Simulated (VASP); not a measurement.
**AlBAs2: single point with PBE**

Crystal: AlBAs2.

```
CELL_PARAMETERS angstrom
1.81968 1.05059 6.11184
-1.81968 1.05059 6.11184
0.00000 -2.10119 6.11184
ATOMIC_POSITIONS crystal
B 0.99791 0.99791 0.99791
Al 0.49915 0.49915 0.49915
As 0.36638 0.36638 0.36638
As 0.88656 0.88656 0.88656
```

```
Program                : VASP 6.6.1
Task                   : single point
Functional             : PBE
Potentials or basis    : VASP PAW PBE potentials, release 64 (B, Al, As)
Cutoff                 : 500 eV
k mesh                 : 6 × 6 × 6
Occupations            : gaussian, width 0.01 eV
Spin                   : no spin polarisation
Dipole correction      : no
Further INCAR settings : ALGO = Normal; EDIFF = 1e-06; NBANDS = 16
```

```
Pressure               : 6.6 GPa
Largest force          : 0.276 eV/Å
Band gap on the k mesh : 0.60 eV (least direct gap 0.77 eV)
```

Forces on the atoms (eV/Å):
```
B    0.000  0.000  0.254
Al   0.000  0.000 -0.276
As   0.000  0.000 -0.034
As   0.000  0.000  0.056
```

Stress tensor (GPa, compression positive):
```
6.32 0.00 0.00
0.00 6.32 0.00
0.00 0.00 7.29
```

Levels at points of the mesh, in eV from the valence-band top:
```tsv
k point	band 5	band 6	band 7	band 8	band 9	band 10	band 11	band 12
(0.00, 0.00, 0.00)	-2.09	-0.80	0.00	0.00	0.77	2.38	2.86	2.86
(0.50, 0.00, 0.00)	-4.69	-4.03	-3.60	-1.89	1.29	2.37	3.79	5.10
(0.50, 0.50, 0.00)	-3.84	-3.81	-1.95	-1.36	0.60	0.75	2.19	3.86
(0.50, 0.50, 0.50)	-2.01	-2.01	-0.32	-0.32	0.98	3.08	3.35	3.35
```

Run time: 2.4 min on 1 thread of Intel Xeon 8481C (shared host), peak memory 0.32 GiB.

Caveat: the cell stands under pressure; semilocal functionals underestimate gaps, and a narrow one can read as zero. A k mesh can miss the band edges.
